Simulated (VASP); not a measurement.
# Al3C (P6_3/mmc) in VASP: further runs, part 2 of 2

VASP 6.6.1. The steps go on from the part before.

**4. Relaxation of cell and atoms, PBE**

This run uses another cell than the first one, of 14.64 Å³/atom.

INCAR reads:

```
SYSTEM = Al3C
PREC = Accurate ; ENCUT = 600
EDIFF = 1E-7 ; ISMEAR = 0
SIGMA = 0.1 ; LREAL = .False.
LASPH = .True. ; NELM = 120
ALGO = Normal ; ISIF = 3
LWAVE = .False. ; LCHARG = .False.
GGA = PE ; IBRION = 2
NSW = 90 ; EDIFFG = -0.04
GGA_COMPAT = .False. ; NELMIN = 4
```

KPOINTS reads:

```
regular mesh
0
Gamma
  6 6 4
  0 0 0
```

POSCAR reads:

```
Al3C
1.0
    4.6052108346      0.0000000000      0.0000000000
   -2.3026054173      3.9882295725      0.0000000000
    0.0000000000      0.0000000000      6.3788541389
Al C
6 2
Direct
    0.0000000000      0.0000000000      0.2500000000
    0.0000000000      0.0000000000      0.7500000000
    0.3333333333      0.6666666667      0.5545673448
    0.6666666667      0.3333333333      0.0545673448
    0.3333333333      0.6666666667      0.9454326552
    0.6666666667      0.3333333333      0.4454326552
    0.3333333333      0.6666666667      0.2500000000
    0.6666666667      0.3333333333      0.7500000000
```

Potentials or basis: VASP PAW PBE potentials, release 64 (Al, C).

Started as:

```
$ cat potpaw_PBE.64/Al/POTCAR potpaw_PBE.64/C/POTCAR > POTCAR
$ mpirun -np 1 vasp_std > vasp.out
```

OUTCAR:

```text
SYSTEM = Al3C
   PREC = Accurate
   ENCUT = 600
   EDIFF = 1E-7
   ISMEAR = 0
   LREAL = .False.
   LASPH = .True.
   NELM = 120
   ISIF = 3
   GGA = PE
   IBRION = 2
   NSW = 90
   EDIFFG = -0.04
   NELMIN = 4

 ion  position               nearest neighbor table
   1  0.000  0.000  0.250-   7 2.66   7 2.66   7 2.66   4 2.94   6 2.94   6 2.94   4 2.94   6 2.94
                             4 2.94   2 3.19   2 3.19   3 3.29   5 3.29   5 3.29   3 3.29   5 3.29
   2  0.000  0.000  0.750-   8 2.66   8 2.66   8 2.66   3 2.94   5 2.94   3 2.94   5 2.94   3 2.94
                             5 2.94   1 3.19   1 3.19   6 3.29   4 3.29   6 3.29   4 3.29   6 3.29
   3  0.333  0.667  0.555-   7 1.94   5 2.49   6 2.75   6 2.75   6 2.75   2 2.94   2 2.94   2 2.94
                             1 3.29   1 3.29   1 3.29
   4  0.667  0.333  0.055-   8 1.94   6 2.49   5 2.75   5 2.75   5 2.75   1 2.94   1 2.94   1 2.94
                             2 3.29   2 3.29   2 3.29
   5  0.333  0.667  0.945-   7 1.94   3 2.49   4 2.75   4 2.75   4 2.75   2 2.94   2 2.94   2 2.94
                             1 3.29   1 3.29   1 3.29
   6  0.667  0.333  0.445-   8 1.94   4 2.49   3 2.75   3 2.75   3 2.75   1 2.94   1 2.94   1 2.94
                             2 3.29   2 3.29   2 3.29
   7  0.333  0.667  0.250-   3 1.94   5 1.94   1 2.66   1 2.66   1 2.66
   8  0.667  0.333  0.750-   4 1.94   6 1.94   2 2.66   2 2.66   2 2.66

  LATTYP: Found a hexagonal cell.
 ALAT       =     4.6052108346
 C/A-ratio  =     1.3851383504

  Lattice vectors:

 A1 = (   4.6052108346,   0.0000000000,   0.0000000000)
 A2 = (  -2.3026054173,   3.9882295725,   0.0000000000)
 A3 = (   0.0000000000,   0.0000000000,   6.3788541389)

Analysis of symmetry for initial positions (statically):
=====================================================================
 Subroutine PRICEL returns:
 Original cell was already a primitive cell.

 Routine SETGRP: Setting up the symmetry group for a
 hexagonal supercell.

 Subroutine GETGRP returns: Found 24 space group operations
 (whereof 12 operations were pure point group operations)
 out of a pool of 24 trial point group operations.

The static configuration has the point symmetry D_3d.
 The point group associated with its full space group is D_6h.

Analysis of symmetry for dynamics (positions and initial velocities):
=====================================================================
 Subroutine PRICEL returns:
 Original cell was already a primitive cell.

 Routine SETGRP: Setting up the symmetry group for a
 hexagonal supercell.

 Subroutine GETGRP returns: Found 24 space group operations
 (whereof 12 operations were pure point group operations)
 out of a pool of 24 trial point group operations.

The dynamic configuration has the point symmetry D_3d.
 The point group associated with its full space group is D_6h.

 Subroutine INISYM returns: Found 24 space group operations
 (whereof 12 operations are pure point group operations),
 and found     1 'primitive' translations

----------------------------------------------------------------------------------------

                                     Primitive cell

  volume of cell :     117.1581

[... 150 lines left out ...]
  FORCE on cell =-STRESS in cart. coord.  units (eV):
  Direction    XX          YY          ZZ          XY          YZ          ZX
  --------------------------------------------------------------------------------------
  -------------------------------------------------------------------------------------
  Total        0.6518310      0.6518310      0.0365110     -0.0000000      0.0000000      0.0000000
  in kB        8.9140133      8.9140133      0.4993008     -0.0000000      0.0000000      0.0000000
  external PRESSURE =       6.1091091 kB  Pullay stress =       0.0000000 kB

 VOLUME and BASIS-vectors are now :
 -----------------------------------------------------------------------------
  energy-cutoff  :      600.00
  volume of cell :      117.16
      direct lattice vectors                 reciprocal lattice vectors
     4.605210835  0.000000000  0.000000000     0.217145324  0.125368911  0.000000000
    -2.302605417  3.988229572  0.000000000     0.000000000  0.250737823  0.000000000
     0.000000000  0.000000000  6.378854139     0.000000000  0.000000000  0.156767968

 POSITION                                       TOTAL-FORCE (eV/Angst)
 -----------------------------------------------------------------------------------
      0.00000      0.00000      1.59471         0.000000      0.000000      0.000000
      0.00000      0.00000      4.78414        -0.000000     -0.000000      0.000000
     -0.00000      2.65882      3.53750         0.000000     -0.000000     -0.113026
      2.30261      1.32941      0.34808        -0.000000      0.000000     -0.113026
     -0.00000      2.65882      6.03078        -0.000000     -0.000000      0.113026
      2.30261      1.32941      2.84135        -0.000000      0.000000      0.113026
     -0.00000      2.65882      1.59471        -0.000000      0.000000      0.000000
      2.30261      1.32941      4.78414         0.000000     -0.000000      0.000000
 -----------------------------------------------------------------------------------
    total drift:                               -0.000000      0.000000     -0.000000

  FREE ENERGIE OF THE ION-ELECTRON SYSTEM (eV)
  ---------------------------------------------------
  free  energy   TOTEN  =       -33.8563156249 eV

  energy  without entropy=      -33.8465658660  energy(sigma->0) =      -33.85144075

--------------------------------------- Ionic step        2  -------------------------------------------

 number of electron      25.9999999 magnetization

 Free energy of the ion-electron system (eV)
  ---------------------------------------------------
  ext. energy  EPLUGINS =         0.00000000
  ---------------------------------------------------
  free energy    TOTEN  =       -33.86112239 eV

  energy without entropy =      -33.85174946  energy(sigma->0) =      -33.85643592

 E-fermi :   7.4007     XC(G=0): -10.2875

 val. band max:        7.2695134210   @ k =   0.1667   0.1667   0.0000
 cond. band min:       7.4959453001   @ k =   0.1667   0.1667   0.5000
 fundamental gap:      0.2264318791
 Fermi energy:         7.4007071658

 k-point     1 :       0.0000    0.0000    0.0000
  band No.  band energies     occupation
      1      -5.4877      2.00000
      2      -3.7616      2.00000
      3      -0.7588      2.00000
      4       1.9791      2.00000
      5       2.5757      2.00000
      6       3.4847      2.00000
[... 418 lines left out ...]
      5       0.4735      2.00000
      6       0.4735      2.00000
[... 10 lines left out ...]
     17       8.6680      0.00000
     18       8.6680      0.00000

------------------------ aborting loop because EDIFF is reached ----------------------------------------

  FORCE on cell =-STRESS in cart. coord.  units (eV):
  Direction    XX          YY          ZZ          XY          YZ          ZX
  --------------------------------------------------------------------------------------
  -------------------------------------------------------------------------------------
  Total        0.2465933      0.2465933     -0.1219858     -0.0000000     -0.0000000      0.0000000
  in kB        3.3451567      3.3451567     -1.6547954     -0.0000000     -0.0000000      0.0000000
  external PRESSURE =       1.6785060 kB  Pullay stress =       0.0000000 kB

 VOLUME and BASIS-vectors are now :
 -----------------------------------------------------------------------------
  energy-cutoff  :      600.00
  volume of cell :      118.11
      direct lattice vectors                 reciprocal lattice vectors
     4.623312801  0.000000000  0.000000000     0.216295121  0.124878046 -0.000000000
    -2.311656401  4.003906335 -0.000000000     0.000000000  0.249756092 -0.000000000
     0.000000000  0.000000000  6.380258594    -0.000000000  0.000000000  0.156733459

 POSITION                                       TOTAL-FORCE (eV/Angst)
 -----------------------------------------------------------------------------------
      0.00000      0.00000      1.59506         0.000000     -0.000000      0.000000
      2.31166      4.00391      4.78519        -0.000000      0.000000      0.000000
     -0.00000      2.66927      3.53283        -0.000000     -0.000000     -0.008030
      2.31166      1.33464      0.34270         0.000000     -0.000000     -0.008030
     -0.00000      2.66927      6.03756        -0.000000      0.000000      0.008030
      2.31166      1.33464      2.84743        -0.000000      0.000000      0.008030
     -0.00000      2.66927      1.59506         0.000000     -0.000000      0.000000
      2.31166      1.33464      4.78519        -0.000000      0.000000      0.000000
 -----------------------------------------------------------------------------------
    total drift:                               -0.000000      0.000000     -0.000000

  FREE ENERGIE OF THE ION-ELECTRON SYSTEM (eV)
  ---------------------------------------------------
  free  energy   TOTEN  =       -33.8611223876 eV

  energy  without entropy=      -33.8517494597  energy(sigma->0) =      -33.85643592

 reached required accuracy - stopping structural energy minimisation
```

It took 43 s on 1 thread of Intel Xeon 6975P-C (Granite Rapids), shared host; peak memory 0.29 GiB.

What came out:

| Quantity | Value |
| --- | --- |
| Free energy | -33.8611 eV |
| Relaxed volume | 14.76 Å³/atom |
| Relaxed cell | a = 4.623 Å, b = 4.623 Å, c = 6.380 Å, α = 90.00°, β = 90.00°, γ = 120.00° |
| Space group after relaxing (to 0.1 Å) | P6_3/mmc (No. 194) |
| Energy gained by relaxing | 0.6 meV/atom |
| Ionic steps | 2 |
| Pressure after relaxing | 0.2 GPa |
| Largest force after relaxing | 0.008 eV/Å |
| Band gap on the k mesh | zero (bands 13 and 14 overlap by 1.98 eV) |

Forces in eV/Å, atoms in the order of the input:
```
Al   0.000  0.000  0.000
Al   0.000  0.000  0.000
Al   0.000  0.000 -0.008
Al   0.000  0.000 -0.008
Al   0.000  0.000  0.008
Al   0.000  0.000  0.008
C    0.000  0.000  0.000
C    0.000  0.000  0.000
```

Step by step:
| step | energy change (eV) | largest force (eV/Å) | pressure (GPa) | volume (Å³) |
| --- | --- | --- | --- | --- |
| 1 | 0.0000 | 0.1130 | 0.61 | 117.16 |
| 2 | -0.0048 | 0.0080 | 0.17 | 118.11 |

Final structure:
```cif
data_structure
_symmetry_space_group_name_H-M 'P 1'
_symmetry_Int_Tables_number 1
_cell_length_a 4.6233
_cell_length_b 4.6233
_cell_length_c 6.3803
_cell_angle_alpha 90.000
_cell_angle_beta 90.000
_cell_angle_gamma 120.000
_cell_volume 118.11
loop_
_atom_site_label
_atom_site_type_symbol
_atom_site_fract_x
_atom_site_fract_y
_atom_site_fract_z
_atom_site_occupancy
Al1 Al 0.00000 0.00000 0.25000 1
Al2 Al 0.00000 0.00000 0.75000 1
Al3 Al 0.33333 0.66667 0.55371 1
Al4 Al 0.66667 0.33333 0.05371 1
Al5 Al 0.33333 0.66667 0.94629 1
Al6 Al 0.66667 0.33333 0.44629 1
C1 C 0.33333 0.66667 0.25000 1
C2 C 0.66667 0.33333 0.75000 1
```

Levels at points of the mesh, in eV from the Fermi level:
```
           k point  band 11  band 12  band 13  band 14  band 15  band 16
(0.00, 0.00, 0.00)    -0.63    -0.63    -0.62    -0.38     0.45     0.45
(0.50, 0.00, 0.00)    -2.53    -0.75     0.93     0.97     1.43     2.38
(0.00, 0.00, 0.50)    -1.17    -1.17    -1.05    -1.05    -1.05    -1.05
(0.50, 0.00, 0.50)    -1.19    -1.19     0.84     0.84     1.61     1.61
```

**5. Summary**

| task | cell | k mesh | gap on the mesh (eV) | pressure (GPa) | relaxed volume (Å³/atom) |
| --- | --- | --- | --- | --- | --- |
| relaxation of cell and atoms | relaxed from a = 4.319, b = 4.319, c = 7.546 Å, angles 90.0, 90.0, 120.0°, 8 atoms, atomic positions A | 6 × 6 × 2 | none | 0.1 | 14.26 |
| single point | a = 4.468, b = 4.468, c = 6.680 Å, angles 90.0, 90.0, 120.0°, 8 atoms, atomic positions B | 12 × 12 × 6 | none | 0.0 | - |
| relaxation of cell and atoms | relaxed from a = 4.605, b = 4.605, c = 6.379 Å, angles 90.0, 90.0, 120.0°, 8 atoms, atomic positions C | 6 × 6 × 4 | none | 0.2 | 14.76 |

Alike in all rows: level PBE; potentials or basis VASP PAW PBE potentials, release 64 (Al, C); no spin polarisation; cutoff (eV) 600; smearing gaussian 0.1 eV.

Caveats: some runs use coarse meshes.

Total energies depend on the potentials used, so only differences within one code and one set of settings carry meaning.
